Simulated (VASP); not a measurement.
ScHg, 2 atoms in the cell. The structure is cubic, space group Pm-3m (No. 221). The conventional cell has a = 3.524 Å, b = 3.524 Å, c = 3.524 Å, α = 90.00°, β = 90.00°, γ = 90.00°. Sc (site symmetry m-3m) has 8 Hg at 3.05 Å and 6 Sc at 3.52 Å within 4.0 Å. Hg (site symmetry m-3m) has 8 Sc at 3.05 Å and 6 Hg at 3.52 Å within 4.0 Å. 

* Program: VASP 6.6.1
* Task: single point
* Functional: r2SCAN
* Potentials or basis: VASP PAW PBE potentials, release 64 (Sc_sv, Hg)
* Cutoff: 520 eV
* k mesh: 10 × 10 × 10
* Occupations: fermi-dirac, width 0.1 eV
* Spin: no spin polarisation
* Dipole correction: no
* Further INCAR settings: ALGO = Normal; EDIFF = 1e-06; NBANDS = 18

Potentials or basis: VASP PAW PBE potentials, release 64 (Sc_sv, Hg).

The run is started by

```sh
$ cat potpaw_PBE.64/Sc_sv/POTCAR potpaw_PBE.64/Hg/POTCAR > POTCAR
$ cp INCAR.step1 INCAR
$ mpirun -np 1 vasp_std > vasp.out
$ cp INCAR.step2 INCAR
$ mpirun -np 1 vasp_std > vasp.out
```

Hardware: 1 thread of AMD EPYC 7R13 Processor (Zen 3) (shared host).

**Question.** Estimate the wall time of this run.

**Answer.** Run time: 110 s on 1 thread of AMD EPYC 7R13 Processor (Zen 3), with other jobs on the host, peak memory 0.17 GiB. Counts: k points 56.
